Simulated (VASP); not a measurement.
Here is a VASP 6.6.1 calculation.

File INCAR:

```
SYSTEM = Al12H3C
PREC     = Accurate       ! precision mode
ENCUT    = 520            ! plane-wave cutoff, eV
EDIFF    = 1E-6           ! SCF threshold, eV
ISMEAR   = -1             ! smearing method
SIGMA    = 0.05           ! smearing width, eV
LREAL    = .FALSE.        ! projectors in reciprocal space
LASPH    = .TRUE.         ! aspherical terms in the spheres
NELM     = 120            ! most SCF steps
ALGO     = Normal         ! electronic algorithm
ISIF     = 2              ! what is computed and relaxed
LWAVE    = .FALSE.        ! write WAVECAR
LCHARG   = .TRUE.         ! write CHGCAR
GGA      = PE             ! functional
LELF     = .TRUE.         ! ELF
LVHAR    = .TRUE.       
NBANDS   = 36             ! bands
GGA_COMPAT= .FALSE.      
NELMDL   = -8
```

The input KPOINTS:

```
Automatic mesh
0
G
  3 3 1
  0 0 0
```

The input POSCAR:

```
Al12H3C
1.0
    5.7275650000      0.0000000000      0.0000000000
    2.8637820000      4.9602170000      0.0000000000
    0.0000000000      0.0000000000     16.6765370000
Al C H
12 1 3
Direct
    0.1666666208      0.1666667003      0.0599644878
    0.6666667081      0.1666667003      0.0599644878
    0.1666666712      0.6666665995      0.0599644878
    0.6666667585      0.6666665995      0.0599644878
   -0.1604215729      0.3205446455      0.1977893252
    0.3400995282      0.3222032423      0.1997325344
   -0.1536846660      0.8233339388      0.2001810688
    0.3370650921      0.8263009461      0.2030924046
    0.0380369155     -0.0069275195      0.3493373354
    0.5476949862     -0.0169665964      0.3389356555
    0.0139536462      0.4935852605      0.3343463934
    0.5272396195      0.4794201544      0.3353503788
    0.4647941034      0.0083262486      0.4563912160
    0.6856104901     -0.0365092898      0.4585715847
    0.3212422975      0.2089142471      0.4788440790
    0.4389073567     -0.1455740747      0.4872421055
```

Potentials or basis: VASP PAW PBE potentials, release 64 (Al, C, H).

Command:

```bash
$ cat potpaw_PBE.64/Al/POTCAR potpaw_PBE.64/C/POTCAR potpaw_PBE.64/H/POTCAR > POTCAR
$ mpirun -np 1 vasp_std > vasp.out
```

**Question.** Predict the largest force.

**Answer.** 1.595 eV/Å.

**Question.** What does it give for the band gap on the k mesh?

**Answer.** Zero (an odd number of electrons rules out a gap without spin polarisation).

Forces on the atoms (eV/Å):
```
Al  -0.150  0.004  0.124
Al   0.133  0.033 -0.010
Al   0.066  0.011  0.036
Al  -0.009 -0.151  0.110
Al  -0.019  0.049 -0.096
Al   0.015  0.067 -0.052
Al   0.089 -0.026 -0.136
Al   0.041  0.026 -0.035
Al  -0.270 -0.007 -0.586
Al  -0.269  0.064 -0.407
Al   0.022  0.032  0.001
Al   0.107 -0.034  0.024
C    1.173 -0.299  0.005
H   -1.256  0.284  0.942
H    0.229  0.133  0.103
H    0.095 -0.184 -0.023
```

Caveat: the k points lie up to 0.42 Å⁻¹ apart, too coarse for converged energies and pressures of a metal; there is no dipole correction, which matters where the two faces differ.

The PBE single point behind this (16 atoms in its input) took 5.7 min of wall time on one MPI rank of Intel Xeon (Emerald Rapids). The host was shared, so the time is rough.
